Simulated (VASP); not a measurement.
# BN (P6_3/mmc) in VASP: further runs

Aim: see how the results for BN move with the level of theory and the settings. Levels: PBE, PBEsol. Tasks: elastic constants, vibrations by perturbation theory, dielectric tensor.

Everything below comes from runs of VASP 6.6.1. Logs are shortened: lines on timing, memory, paths and dates and some standing lists are left out, and cuts for length are marked.

**1. The cell of the first run**

Symmetry: P6_3/mmc, No. 194, hexagonal system. The conventional cell has a = 2.498 Å, b = 2.498 Å, c = 6.636 Å, α = 90.00°, β = 90.00°, γ = 120.00°. N (site symmetry -6m2) has 3 B at 1.44 Å within 1.9 Å. Within 1.9 Å of B (site symmetry -6m2) lie 3 N at 1.44 Å.

**2. Elastic constants, PBE**

INCAR reads:

```
SYSTEM = BN
  PREC = Accurate
  ENCUT = 600
  EDIFF = 1E-8
  ISMEAR = 0
  SIGMA = 0.01
  LREAL = .FALSE.
  LASPH = .TRUE.
  NELM = 60
  ALGO = Normal
  ISIF = 3
  LWAVE = .FALSE.
  LCHARG = .FALSE.
  GGA = PE
  IBRION = 6
  NFREE = 2
  POTIM = 0.015
  NSW = 1
```

KPOINTS reads:

```
Automatic mesh
0
G
  9 9 3
  0 0 0
```

POSCAR reads:

```
BN
1.0
    2.4982400000      0.0000000000      0.0000000000
   -1.2491200000      2.1635393048      0.0000000000
    0.0000000000      0.0000000000      6.6357000000
N B
2 2
Direct
    0.6666666667      0.3333333333      0.2500000000
    0.3333333333      0.6666666667      0.7500000000
    0.6666666667      0.3333333333      0.7500000000
    0.3333333333      0.6666666667      0.2500000000
```

Potentials or basis: VASP PAW PBE potentials, release 64 (N, B).

The run is started by

```bash
> cat potpaw_PBE.64/N/POTCAR potpaw_PBE.64/B/POTCAR > POTCAR
> mpirun -np 1 vasp_std > vasp.out
```

OUTCAR:

```text
SYSTEM = BN
   PREC = Accurate
   ENCUT = 600
   EDIFF = 1E-8
   ISMEAR = 0
   LREAL = .FALSE.
   LASPH = .TRUE.
   NELM = 60
   ISIF = 3
   GGA = PE
   IBRION = 6
   NFREE = 2
   POTIM = 0.015
   NSW = 1

 ion  position               nearest neighbor table
   1  0.667  0.333  0.250-   4 1.44   4 1.44   4 1.44
   2  0.333  0.667  0.750-   3 1.44   3 1.44   3 1.44
   3  0.667  0.333  0.750-   2 1.44   2 1.44   2 1.44
   4  0.333  0.667  0.250-   1 1.44   1 1.44   1 1.44

  LATTYP: Found a hexagonal cell.
 ALAT       =     2.4982400000
 C/A-ratio  =     2.6561499296

  Lattice vectors:

 A1 = (   2.4982400000,   0.0000000000,   0.0000000000)
 A2 = (  -1.2491200000,   2.1635393048,   0.0000000000)
 A3 = (   0.0000000000,   0.0000000000,   6.6357000000)

Analysis of symmetry for initial positions (statically):
=====================================================================
 Subroutine PRICEL returns:
 Original cell was already a primitive cell.

 Routine SETGRP: Setting up the symmetry group for a
 hexagonal supercell.

 Subroutine GETGRP returns: Found 24 space group operations
 (whereof 12 operations were pure point group operations)
 out of a pool of 24 trial point group operations.

The static configuration has the point symmetry D_3d.
 The point group associated with its full space group is D_6h.

Analysis of symmetry for dynamics (positions and initial velocities):
=====================================================================
 Subroutine PRICEL returns:
 Original cell was already a primitive cell.

 Routine SETGRP: Setting up the symmetry group for a
 hexagonal supercell.

 Subroutine GETGRP returns: Found 24 space group operations
 (whereof 12 operations were pure point group operations)
[... 1085 lines left out ...]
      7       2.2868      2.00000
      8       2.2876      2.00000
      9       7.0211      0.00000
     10       7.0214      0.00000
     11      13.6758      0.00000
     12      15.1822      0.00000

 [... further k-points ...]

------------------------ aborting loop because EDIFF is reached ----------------------------------------

  FORCE on cell =-STRESS in cart. coord.  units (eV):
  Direction    XX          YY          ZZ          XY          YZ          ZX
  --------------------------------------------------------------------------------------
  -------------------------------------------------------------------------------------
  Total        1.3634845      1.3634845      0.6093851      0.0000000      0.0000000      0.0000000
  in kB       60.9081056     60.9081056     27.2217928      0.0000000      0.0000000      0.0000000
  external PRESSURE =      49.6793347 kB  Pullay stress =       0.0000000 kB
[... 19 lines left out ...]
  FREE ENERGIE OF THE ION-ELECTRON SYSTEM (eV)
  ---------------------------------------------------
  free  energy   TOTEN  =       -35.1518845466 eV

  energy  without entropy=      -35.1518845466  energy(sigma->0) =      -35.15188455

 INTERNAL STRAIN TENSORS FROM STRAINED CELLS
 ============================================

 INTERNAL STRAIN TENSOR FOR ION    1 for displacements in x,y,z  (eV/Angst):
          X           Y           Z          XY          YZ          ZX
  --------------------------------------------------------------------------------
  x    -0.00000     0.00000    -0.00000    13.28666    -0.00000     0.00000
  y    13.33224   -13.38145    -0.00000     0.00028    -0.00003     0.00008
  z    -0.00000     0.00000     0.00000     0.00000    -0.00137    -0.00000

 INTERNAL STRAIN TENSORS FROM DISPLACED ATOMS
 ============================================

 INTERNAL STRAIN TENSOR FOR ION    1 for displacements in x,y,z  (eV/Angst):
          X           Y           Z          XY          YZ          ZX
  --------------------------------------------------------------------------------
  x     0.00000     0.00000     0.00000    13.30209     0.00000     0.00000
  y    13.30209   -13.30209    -0.00000     0.00000     0.00000     0.00000
  z     0.00000     0.00000     0.00000     0.00000     0.00000     0.00000

 INTERNAL STRAIN TENSOR FOR ION    4 for displacements in x,y,z  (eV/Angst):
          X           Y           Z          XY          YZ          ZX
  --------------------------------------------------------------------------------
  x     0.00000     0.00000     0.00000   -13.13308     0.00000     0.00000
  y   -13.13308    13.13308     0.00000     0.00000     0.00000     0.00000
  z     0.00000    -0.00000     0.00000     0.00000     0.00000     0.00000

 Eigenvectors and eigenvalues of the dynamical matrix
 ----------------------------------------------------

   1 f  =   41.102696 THz   258.255854 2PiTHz 1371.038350 cm-1   169.987014 meV
             X         Y         Z           dx          dy          dz
      1.249120  0.721180  1.658925     0.000004   -0.466727    0.000000
     -0.000000  1.442360  4.976775     0.000004   -0.466727   -0.000000
      1.249120  0.721180  4.976775    -0.000004    0.531193    0.000000
     -0.000000  1.442360  1.658925    -0.000004    0.531193    0.000000
[... 71 lines left out ...]
  12 f/i=    0.001990 THz     0.012506 2PiTHz    0.066395 cm-1     0.008232 meV
             X         Y         Z           dx          dy          dz
      1.249120  0.721180  1.658925    -0.387329    0.363514   -0.000000
     -0.000000  1.442360  4.976775    -0.387329    0.363514   -0.000000
      1.249120  0.721180  4.976775    -0.340322    0.319398   -0.000000
     -0.000000  1.442360  1.658925    -0.340322    0.319398   -0.000000

--------------------------------------------------------------------------------------------------------

 ELASTIC MODULI CONTR FROM IONIC RELAXATION (kBar)
 Direction    XX          YY          ZZ          XY          YZ          ZX
 --------------------------------------------------------------------------------
 XX        -381.7802    381.7802      0.0000     -0.0000      0.0000      0.0000
 YY         381.7802   -381.7802     -0.0000      0.0000      0.0000      0.0000
 ZZ           0.0000     -0.0000     -0.0000      0.0000      0.0000      0.0000
 XY          -0.0000      0.0000      0.0000   -381.7802      0.0000      0.0000
 YZ           0.0000      0.0000      0.0000      0.0000      0.0000      0.0000
 ZX           0.0000      0.0000      0.0000      0.0000      0.0000      0.0000
 --------------------------------------------------------------------------------

 TOTAL ELASTIC MODULI (kBar)
 Direction    XX          YY          ZZ          XY          YZ          ZX
 --------------------------------------------------------------------------------
 XX        8947.4178   2095.5620      5.3856     -0.0000      0.0000      0.0000
 YY        2095.5620   8947.4178      5.3856      0.0000      0.0000      0.0000
 ZZ           5.3856      5.3856    304.8117      0.0000     -0.0000      0.0000
 XY          -0.0000      0.0000      0.0000   3425.9279     -0.0000      0.0000
 YZ           0.0000      0.0000     -0.0000      0.0000     26.3457      0.0000
 ZX           0.0000      0.0000      0.0000      0.0000      0.0000     26.3476
 --------------------------------------------------------------------------------
```

Wall time 2.8 min (1 thread of Intel Xeon 6975P-C (Granite Rapids), shared host); peak memory 0.22 GiB.

Results:

```yaml
Voigt_bulk_modulus: 254 GPa
Highest_phonon_frequency_at_Γ_LO-TO_splitting_left_out: 1371 cm⁻¹
```

Phonon frequencies in cm⁻¹ (negative: imaginary):
| q point | frequencies |
| --- | --- |
| (0.000, 0.000, 0.000) | 0 0 0 44 44 124 743 795 1371 1371 1371 1371 |

Elastic tensor in Voigt notation (GPa, in the Cartesian axes of the cell as first typed):
```
901 216   5   0   0   0
216 901   5   0   0   0
  5   5  33   0   0   0
  0   0   0   3   0   0
  0   0   0   0   3   0
  0   0   0   0   0 343
```

Clamped-ion elastic tensor (GPa):
```
939 177   5   0   0   0
177 939   5   0   0   0
  5   5  33   0   0   0
  0   0   0   3   0   0
  0   0   0   0   3   0
  0   0   0   0   0 381
```

Pressure term: the pressures along x, y and z are 6.1, 6.1 and 2.7 GPa, from the first "in kB" line of OUTCAR. That line isn't among those quoted here. VASP's IBRION = 6 tables leave the pressure out of the nine constants of the upper-left block (C11, C12, …, C33). This is a convention, and it matters only for a stressed cell: the moduli and the test of stability need the slopes of stress against strain, which include it. So each of those nine had the mean of the pressures along its two axes added, and the others, such as C44, are unchanged. For a stress that isn't hydrostatic this is approximate, and the constants may still be off by about 3.4 GPa. That makes C11 901 GPa in place of 895, and the Voigt bulk modulus 254 GPa in place of 249. The table in the OUTCAR excerpt is as VASP printed it.

Caveat: the cell is under stress, which shifts elastic constants; this functional lacks dispersion, which binds the layers, so the pressure and a relaxed spacing across them are unreliable.

**3. Vibrations by perturbation theory, PBEsol**

INCAR reads:

```
SYSTEM = BN
  PREC = Accurate
  ENCUT = 520
  EDIFF = 1E-8
  ISMEAR = 0
  SIGMA = 0.01
  LREAL = .FALSE.
  LASPH = .TRUE.
  NELM = 80
  ALGO = Normal
  ISIF = 2
  LWAVE = .FALSE.
  LCHARG = .FALSE.
  GGA = PS
  IBRION = 8
  NSW = 1
  LEPSILON = .TRUE.
```

KPOINTS is that of step 2.

POSCAR is that of step 2.

Potentials or basis: VASP PAW PBE potentials, release 64 (N, B).

The run is started by

```bash
> cat potpaw_PBE.64/N/POTCAR potpaw_PBE.64/B/POTCAR > POTCAR
> mpirun -np 1 vasp_std > vasp.out
```

OUTCAR:

```text
SYSTEM = BN
   PREC = Accurate
   ENCUT = 520
   EDIFF = 1E-8
   ISMEAR = 0
   LREAL = .FALSE.
   LASPH = .TRUE.
   NELM = 80
   ISIF = 2
   GGA = PS
   IBRION = 8
   NSW = 1
   LEPSILON = .TRUE.

 ion  position               nearest neighbor table
   1  0.667  0.333  0.250-   4 1.44   4 1.44   4 1.44
   2  0.333  0.667  0.750-   3 1.44   3 1.44   3 1.44
   3  0.667  0.333  0.750-   2 1.44   2 1.44   2 1.44
   4  0.333  0.667  0.250-   1 1.44   1 1.44   1 1.44

  LATTYP: Found a hexagonal cell.
 ALAT       =     2.4982400000
 C/A-ratio  =     2.6561499296

  Lattice vectors:

 A1 = (   2.4982400000,   0.0000000000,   0.0000000000)
 A2 = (  -1.2491200000,   2.1635393048,   0.0000000000)
 A3 = (   0.0000000000,   0.0000000000,   6.6357000000)

Analysis of symmetry for initial positions (statically):
=====================================================================
 Subroutine PRICEL returns:
 Original cell was already a primitive cell.

 Routine SETGRP: Setting up the symmetry group for a
 hexagonal supercell.

 Subroutine GETGRP returns: Found 24 space group operations
 (whereof 12 operations were pure point group operations)
 out of a pool of 24 trial point group operations.

[... 665 lines left out ...]
  x    -0.00000     0.00000     0.00000   -13.18029     0.00000     0.00000
  y   -13.18029    13.18029    -0.00000     0.00000     0.00000     0.00000
  z    -0.00000     0.00000     0.00000     0.00000    -0.00000     0.00000

 SECOND DERIVATIVES (NOT SYMMETRIZED)
 ------------------------------------
               1X          1Y          1Z          2X          2Y          2Z          3X          3Y          3Z          4X          4Y          4Z
  1X   -42.408487    0.000000    0.000000    0.062981    0.000000    0.000000    0.007474    0.000000    0.000000   42.338032    0.000000    0.000000
  1Y     0.000000  -42.408487    0.000000   -0.000000    0.062981    0.000000    0.000000    0.007474    0.000000    0.000000   42.338032    0.000000
  1Z     0.000000    0.000000  -13.447019    0.000000    0.000000    1.144805    0.000000    0.000000   -0.766825   -0.000000    0.000000   13.069040
  2X     0.062981    0.000000    0.000000  -42.408487    0.000000    0.000000   42.338032    0.000000    0.000000    0.007474    0.000000    0.000000
  2Y    -0.000000    0.062981    0.000000    0.000000  -42.408487    0.000000    0.000000   42.338032    0.000000    0.000000    0.007474    0.000000
  2Z     0.000000    0.000000    1.144805    0.000000    0.000000  -13.447019   -0.000000    0.000000   13.069040    0.000000    0.000000   -0.766825
  3X     0.016315   -0.000000    0.000000   42.343560   -0.000000    0.000000  -42.366298    0.000000    0.000000    0.006422   -0.000000    0.000000
  3Y    -0.000000    0.016315    0.000000   -0.000000   42.343560    0.000000    0.000000  -42.366298    0.000000   -0.000000    0.006422    0.000000
  3Z     0.000000   -0.000000   -0.766226    0.000000    0.000000   13.068907    0.000000   -0.000000  -13.174847    0.000000    0.000000    0.872166
  4X    42.343560   -0.000000    0.000000    0.016315   -0.000000    0.000000    0.006422   -0.000000    0.000000  -42.366298    0.000000    0.000000
  4Y    -0.000000   42.343560    0.000000   -0.000000    0.016315    0.000000   -0.000000    0.006422    0.000000    0.000000  -42.366298    0.000000
  4Z     0.000000    0.000000   13.068907    0.000000   -0.000000   -0.766226    0.000000    0.000000    0.872166    0.000000   -0.000000  -13.174847

 Eigenvectors and eigenvalues of the dynamical matrix
 ----------------------------------------------------

   1 f  =   41.200076 THz   258.867711 2PiTHz 1374.286601 cm-1   170.389746 meV
             X         Y         Z           dx          dy          dz
      1.249120  0.721180  1.658925    -0.000001   -0.466986   -0.000000
     -0.000000  1.442360  4.976775     0.000001    0.466986    0.000000
      1.249120  0.721180  4.976775    -0.000001   -0.530966    0.000000
     -0.000000  1.442360  1.658925     0.000001    0.530966    0.000000
[... 71 lines left out ...]
  12 f/i=    0.003465 THz     0.021770 2PiTHz    0.115571 cm-1     0.014329 meV
             X         Y         Z           dx          dy          dz
      1.249120  0.721180  1.658925    -0.483516    0.219991   -0.000000
     -0.000000  1.442360  4.976775    -0.483516    0.219991   -0.000000
      1.249120  0.721180  4.976775    -0.424806    0.193279   -0.000000
     -0.000000  1.442360  1.658925    -0.424806    0.193279   -0.000000

--------------------------------------------------------------------------------------------------------

 MACROSCOPIC STATIC DIELECTRIC TENSOR IONIC CONTRIBUTION
 ------------------------------------------------------
           1.744700     0.000000     0.000000
           0.000000     1.744700     0.000000
           0.000000     0.000000     0.459720
 ------------------------------------------------------

 ELASTIC MODULI CONTR FROM IONIC RELAXATION (kBar)
 Direction    XX          YY          ZZ          XY          YZ          ZX
 --------------------------------------------------------------------------------
 XX        -451.0889    451.0889      0.0000      0.0000     -0.0000      0.0000
 YY         451.0889   -451.0889     -0.0000     -0.0000      0.0000      0.0000
 ZZ           0.0000     -0.0000     -0.0000     -0.0000      0.0000      0.0000
 XY           0.0000     -0.0000     -0.0000   -451.0889      0.0000      0.0000
 YZ          -0.0000      0.0000      0.0000      0.0000     -0.0000      0.0000
 ZX           0.0000      0.0000      0.0000      0.0000      0.0000      0.0000
 --------------------------------------------------------------------------------

 PIEZOELECTRIC TENSOR IONIC CONTR  for field in x, y, z        (C/m^2)
          XX          YY          ZZ          XY          YZ          ZX
  --------------------------------------------------------------------------------
  x     0.00000    -0.00000    -0.00000     0.00000    -0.00000     0.00000
  y     0.00000    -0.00000    -0.00000    -0.00000     0.00000     0.00000
  z     0.00000    -0.00000    -0.00000     0.00000     0.00000     0.00000
```

Run time: 3 min. Hardware: 1 thread of Intel Xeon Platinum 8488C (Sapphire Rapids), shared host; peak memory 0.23 GiB.

Results:

```
Electronic dielectric tensor (diagonal)                 : 4.81, 4.81, 2.74
Born charges (mean of the diagonal)                     : N -2.05; B +2.05 e
Highest phonon frequency at Γ, LO-TO splitting left out : 1374 cm⁻¹
```

Phonon frequencies in cm⁻¹ (negative: imaginary):
| q point | frequencies |
| --- | --- |
| (0.000, 0.000, 0.000) | 0 0 0 45 45 103 741 791 1374 1374 1374 1374 |

Electronic dielectric tensor:
```
4.81 0.00 0.00
0.00 4.81 0.00
0.00 0.00 2.74
```

Born effective charge tensors (e):
atom 1, N
```
-2.71  0.00  0.00
 0.00 -2.71  0.00
 0.00  0.00 -0.75
```
atom 2, N
```
-2.71  0.00  0.00
 0.00 -2.71  0.00
 0.00  0.00 -0.75
```
atom 3, B
```
2.71 0.00 0.00
0.00 2.71 0.00
0.00 0.00 0.75
```
atom 4, B
```
2.71 0.00 0.00
0.00 2.71 0.00
0.00 0.00 0.75
```

Caveat: the cell wasn't relaxed at this level first, which shifts response properties; the PAW data sets were made with another functional, which shifts forces and pressure a little; this functional lacks dispersion, which binds the layers, so the pressure and a relaxed spacing across them are unreliable.

(Part 1 of 2 ends here.)
